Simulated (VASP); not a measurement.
# W (Im-3m) in VASP: single point with PBEsol

Aim: the single point of W with PBEsol.

All numbers are computed with VASP 6.6.1; they aren't measurements. Logs are shortened: lines on timing, memory, paths and dates and some standing lists are left out, and cuts for length are marked.

## (1) The cell of the first run

The structure is cubic, space group Im-3m (No. 229). Conventional cell: a = 3.165 Å, b = 3.165 Å, c = 3.165 Å, α = 90.00°, β = 90.00°, γ = 90.00°. Within 3.6 Å of W (site symmetry m-3m) lie 14 W at 2.74 to 3.16 Å.

## (2) Single point, PBEsol

Contents of INCAR:

```
SYSTEM = W
ALGO     = Normal         ! electronic algorithm
EDIFF    = 1E-6           ! SCF threshold, eV
ENCUT    = 500            ! plane-wave cutoff, eV
GGA      = PS             ! functional
GGA_COMPAT= .False.      
ISIF     = 2              ! what is computed and relaxed
ISMEAR   = -1             ! smearing method
LASPH    = .True.         ! aspherical terms in the spheres
LCHARG   = .False.        ! write CHGCAR
LREAL    = .False.        ! projectors in reciprocal space
LWAVE    = .False.        ! write WAVECAR
NBANDS   = 13             ! bands
NELM     = 120            ! most SCF steps
PREC     = Accurate       ! precision mode
SIGMA    = 0.05           ! smearing width, eV
```

Contents of KPOINTS:

```
k-points
0
Gamma
  18 18 18
  0 0 0
```

Contents of POSCAR:

```
W
1.0
   -1.5823400000      1.5823400000      1.5823400000
    1.5823400000     -1.5823400000      1.5823400000
    1.5823400000      1.5823400000     -1.5823400000
W
1
Direct
    0.0000000000      0.0000000000      0.0000000000
```

Potentials or basis: VASP PAW PBE potentials, release 64 (W_sv).

The run is started by

```sh
cat potpaw_PBE.64/W_sv/POTCAR > POTCAR
mpirun -np 1 vasp_std > vasp.out
```

OUTCAR:

```text
SYSTEM = W
   EDIFF = 1E-6
   ENCUT = 500
   GGA = PS
   ISIF = 2
   ISMEAR = -1
   LASPH = .True.
   LREAL = .False.
   NELM = 120
   PREC = Accurate

 ion  position               nearest neighbor table
   1  0.000  0.000  0.000-

  LATTYP: Found a body centered cubic cell.
 ALAT       =     3.1646800000

  Lattice vectors:

 A1 = (  -1.5823400000,   1.5823400000,   1.5823400000)
 A2 = (   1.5823400000,  -1.5823400000,   1.5823400000)
 A3 = (   1.5823400000,   1.5823400000,  -1.5823400000)

Analysis of symmetry for initial positions (statically):
=====================================================================
 Subroutine PRICEL returns:
 Original cell was already a primitive cell.

 Routine SETGRP: Setting up the symmetry group for a
 body centered cubic supercell.

 Subroutine GETGRP returns: Found 48 space group operations
 (whereof 48 operations were pure point group operations)
 out of a pool of 48 trial point group operations.

The static configuration has the point symmetry O_h .

Analysis of symmetry for dynamics (positions and initial velocities):
=====================================================================
 Subroutine PRICEL returns:
 Original cell was already a primitive cell.

 Routine SETGRP: Setting up the symmetry group for a
 body centered cubic supercell.

 Subroutine GETGRP returns: Found 48 space group operations
 (whereof 48 operations were pure point group operations)
 out of a pool of 48 trial point group operations.

The dynamic configuration has the point symmetry O_h .

 Subroutine INISYM returns: Found 48 space group operations
 (whereof 48 operations are pure point group operations),
 and found     1 'primitive' translations

----------------------------------------------------------------------------------------

                                     Primitive cell

  volume of cell :      15.8475

  direct lattice vectors                    reciprocal lattice vectors
    -1.582340000  1.582340000  1.582340000     0.000000000  0.315987714  0.315987714
     1.582340000 -1.582340000  1.582340000     0.315987714  0.000000000  0.315987714
     1.582340000  1.582340000 -1.582340000     0.315987714  0.315987714  0.000000000

  length of vectors
     2.740693275  2.740693275  2.740693275     0.446874111  0.446874111  0.446874111

  position of ions in fractional coordinates (direct lattice)
     0.000000000  0.000000000  0.000000000

  ion indices of the primitive-cell ions
   primitive index   ion index
                 1           1

----------------------------------------------------------------------------------------

 KPOINTS: k-points

Automatic generation of k-mesh.
 Grid dimensions read from file:
 generate k-points for:   18   18   18

 Generating k-lattice:

  Cartesian coordinates                     Fractional coordinates (reciprocal lattice)
     0.000000000  0.017554873  0.017554873     0.055555556  0.000000000  0.000000000
     0.017554873  0.000000000  0.017554873     0.000000000  0.055555556  0.000000000
     0.017554873  0.017554873  0.000000000     0.000000000  0.000000000  0.055555556

  Length of vectors
     0.024826340  0.024826340  0.024826340

  Shift w.r.t. Gamma in fractional coordinates (k-lattice)
     0.000000000  0.000000000  0.000000000

 Subroutine IBZKPT returns following result:
 ===========================================

 Found    195 irreducible k-points:

 Following reciprocal coordinates:
            Coordinates               Weight
  0.000000  0.000000  0.000000      1.000000
  0.055556  0.000000  0.000000     12.000000
  0.111111  0.000000  0.000000     12.000000
  0.166667  0.000000  0.000000     12.000000
  0.222222  0.000000  0.000000     12.000000
  0.277778  0.000000  0.000000     12.000000
[... 16 lines left out ...]
  0.333333  0.111111 -0.000000     48.000000
  0.388889  0.111111 -0.000000     48.000000
 [... further k-points ...]
   k-points           NKPTS =    195   k-points in BZ     NKDIM =    195   number of bands    NBANDS=     13
   number of dos      NEDOS =    301   number of ions     NIONS =      1
   total plane-waves  NPLWV =   8000
   dimension x,y,z NGX =    20 NGY =   20 NGZ =   20
   dimension x,y,z NGXF=    40 NGYF=   40 NGZF=   40
   ions per type =               1
   NGX,Y,Z   is equivalent  to a cutoff of  12.13, 12.13, 12.13 a.u.
   NGXF,Y,Z  is equivalent  to a cutoff of  24.26, 24.26, 24.26 a.u.
 SYSTEM =  W
   PREC   = accura    normal or accurate (medium, high low for compatibility)
   ISTART =      0    job   : 0-new  1-cont  2-samecut
   ICHARG =      2    charge: 1-file 2-atom 10-const
   ISPIN  =      1    spin polarized calculation?
   LNONCOLLINEAR =      F non collinear calculations
   LSORBIT =      F    spin-orbit coupling
   LASPH  =      T    aspherical Exc in radial PAW
   ENCUT  =  500.0 eV  36.75 Ry    6.06 a.u.   5.00  5.00  5.00*2*pi/ulx,y,z
   NELM   =    120;   NELMIN=  2; NELMDL= -5     # of ELM steps
   EDIFF  = 0.1E-05   stopping-criterion for ELM
   LREAL  =      F    real-space projection
[... 7 lines left out ...]
   TEBEG  =    0.0;   TEEND  =   0.0 temperature during run
   PSTRESS=    0.0 pullay stress
   NELECT =      14.0000    total number of electrons
   NUPDOWN=      -1.0000    fix difference up-down
   EMIN   =  10.00;   EMAX   =-10.00  energy-range for DOS
   EFERMI =   0.00;   METHOD = LEGACY
   ISMEAR =    -1;   SIGMA  =   0.05  broadening in eV -4-tet -1-fermi 0-gaus
   EFERMI_NEDOS =   21; number of points for ismear=-14 and -15
   IALGO  =     38    algorithm
   IMIX   =      4    mixing-type and parameters
     AMIX     =   0.40;   BMIX     =  1.00
     AMIX_MAG =   1.60;   BMIX_MAG =  1.00
  volume/ion in A,a.u.               =      15.85       106.94
  Fermi-wavevector in a.u.,A,eV,Ry     =   1.570837  2.968451 33.572756  2.467528
  Thomas-Fermi vector in A             =   2.672510
   LORBIT       =      0    0 simple, 1 ext, 2 COOP (PROOUT), +10 PAW based schemes
   GGA     = PS    functional components
   LHFCALC =     F    Hartree Fock is set to
   AEXX    =    0.0000 exact exchange contribution
   IVDW    =     0    specifies the selected vdW correction
   LEPSILON=     F    determine dielectric tensor
   LRPA    =     F    only Hartree local field effects (RPA)
 non-spin polarized calculation
  energy-cutoff  :      500.00
  volume of cell :       15.85
 maximum number of plane-waves:       418
   NGX =  9   NGY =  9   NGZ =  9

 number of electron      14.0000004 magnetization

 Free energy of the ion-electron system (eV)
  ---------------------------------------------------
  ext. energy  EPLUGINS =         0.00000000
  ---------------------------------------------------
  free energy    TOTEN  =       -13.80166588 eV

  energy without entropy =      -13.79643306  energy(sigma->0) =      -13.79904947

 E-fermi :  11.2722     XC(G=0): -13.7622

 val. band max:       11.2720180308   @ k =  -0.2778   0.3333   0.2222
 cond. band min:      11.2744091462   @ k =   0.5000   0.5000   0.2222
 fundamental gap:      0.0023911154
 Fermi energy:        11.2722419750

 k-point     1 :       0.0000    0.0000    0.0000
  band No.  band energies     occupation
      1     -62.8643      2.00000
      2     -26.4219      2.00000
      3     -26.4219      2.00000
      4     -26.4219      2.00000
      5       1.6239      2.00000
      6      10.0452      2.00000
      7      10.0452      2.00000
      8      10.0452      2.00000
      9      13.5160      0.00000
     10      13.5160      0.00000
     11      25.8208      0.00000
     12      25.8208      0.00000
     13      25.8208      0.00000

 k-point     2 :       0.0556    0.0000    0.0000
  band No.  band energies     occupation
      1     -62.8603      2.00000
      2     -26.4643      2.00000
      3     -26.4352      2.00000
      4     -26.4222      2.00000
      5       1.7742      2.00000
      6       9.9534      2.00000
      7      10.0250      2.00000
      8      10.1900      2.00000
      9      13.3677      0.00000
     10      13.5169      0.00000
     11      25.9503      0.00000
     12      26.0762      0.00000
     13      26.1930      0.00000

 k-point     3 :       0.1111    0.0000    0.0000
  band No.  band energies     occupation
      1     -62.8487      2.00000
      2     -26.5849      2.00000
      3     -26.4729      2.00000
      4     -26.4228      2.00000
      5       2.2084      2.00000
      6       9.6999      2.00000
      7       9.9367      2.00000
      8      10.6196      2.00000
      9      13.0508      0.00000
     10      13.5267      0.00000
     11      26.2756      0.00000
     12      26.8187      0.00000
     13      27.1441      0.00000

 k-point     4 :       0.1667    0.0000    0.0000
  band No.  band energies     occupation
      1     -62.8308      2.00000
      2     -26.7661      2.00000
      3     -26.5303      2.00000
      4     -26.4237      2.00000
      5       2.8720      2.00000
      6       9.3384      2.00000
      7       9.7369      2.00000
      8      11.3196      0.55862
      9      12.8199      0.00000
     10      13.5635      0.00000
     11      26.5640      0.00000
     12      27.9894      0.00000
     13      28.1668      0.00000

 k-point     5 :       0.2222    0.0000    0.0000
  band No.  band energies     occupation
      1     -62.8088      2.00000
      2     -26.9828      2.00000
      3     -26.5999      2.00000
      4     -26.4250      2.00000
      5       3.6589      2.00000
      6       8.9318      2.00000
      7       9.4905      2.00000
      8      12.2642      0.00000
      9      12.8193      0.00000
     10      13.6458      0.00000
     11      26.3925      0.00000
     12      28.2966      0.00000
     13      29.5150      0.00000
[... 257 lines left out ...]
 k-point    22 :       0.2778    0.1111    0.0000
  band No.  band energies     occupation
      1     -62.7574      2.00000
      2     -27.4104      2.00000
      3     -26.7671      2.00000
      4     -26.4826      2.00000
      5       5.2708      2.00000
      6       8.2313      2.00000
      7       9.2944      2.00000
      8      12.9270      0.00000
      9      14.2476      0.00000
     10      15.3724      0.00000
     11      24.5172      0.00000
     12      25.9906      0.00000
     13      30.4259      0.00000

 k-point    23 :       0.3333    0.1111   -0.0000
  band No.  band energies     occupation
      1     -62.7404      2.00000
      2     -27.5486      2.00000
      3     -26.8343      2.00000
      4     -26.4851      2.00000
      5       5.4336      2.00000
      6       8.0003      2.00000
      7       9.9606      2.00000
      8      13.2124      0.00000
      9      14.3917      0.00000
     10      16.6763      0.00000
     11      23.2981      0.00000
     12      24.6539      0.00000
     13      29.1233      0.00000

 k-point    24 :       0.3889    0.1111   -0.0000
  band No.  band energies     occupation
      1     -62.7293      2.00000
      2     -27.6373      2.00000
      3     -26.8782      2.00000
      4     -26.4866      2.00000
      5       5.4288      2.00000
      6       7.8586      2.00000
      7      10.6959      1.99998
      8      13.2945      0.00000
      9      14.6250      0.00000
     10      17.7264      0.00000
     11      22.1920      0.00000
     12      23.8616      0.00000
     13      28.1038      0.00000

 [... further k-points ...]

------------------------ aborting loop because EDIFF is reached ----------------------------------------

  FORCE on cell =-STRESS in cart. coord.  units (eV):
  Direction    XX          YY          ZZ          XY          YZ          ZX
  --------------------------------------------------------------------------------------
  -------------------------------------------------------------------------------------
  Total       -0.2516214     -0.2516214     -0.2516214     -0.0000000      0.0000000     -0.0000000
  in kB      -25.4389244    -25.4389244    -25.4389244     -0.0000000      0.0000000     -0.0000000
  external PRESSURE =     -25.4389244 kB  Pullay stress =       0.0000000 kB

 VOLUME and BASIS-vectors are now :
 -----------------------------------------------------------------------------
  energy-cutoff  :      500.00
  volume of cell :       15.85
      direct lattice vectors                 reciprocal lattice vectors
    -1.582340000  1.582340000  1.582340000     0.000000000  0.315987714  0.315987714
     1.582340000 -1.582340000  1.582340000     0.315987714  0.000000000  0.315987714
     1.582340000  1.582340000 -1.582340000     0.315987714  0.315987714  0.000000000

 POSITION                                       TOTAL-FORCE (eV/Angst)
 -----------------------------------------------------------------------------------
      0.00000      0.00000      0.00000        -0.000000      0.000000     -0.000000
 -----------------------------------------------------------------------------------
    total drift:                                0.000000     -0.000000     -0.000000

  FREE ENERGIE OF THE ION-ELECTRON SYSTEM (eV)
  ---------------------------------------------------
  free  energy   TOTEN  =       -13.8016658757 eV

  energy  without entropy=      -13.7964330629  energy(sigma->0) =      -13.79904947
```

It took 24 s on 1 thread of Intel Xeon 8481C, shared host; peak memory 0.15 GiB.

What came out:

| Item | Value |
| --- | --- |
| Free energy | -13.8017 eV |
| Pressure | -2.5 GPa |
| Band gap on the k mesh | zero (bands 7 and 8 overlap by 6.42 eV) |

Caveat: the PAW data sets were made with another functional, which shifts forces and pressure a little; spin-orbit coupling is left out, which moves the levels of the heavy elements.
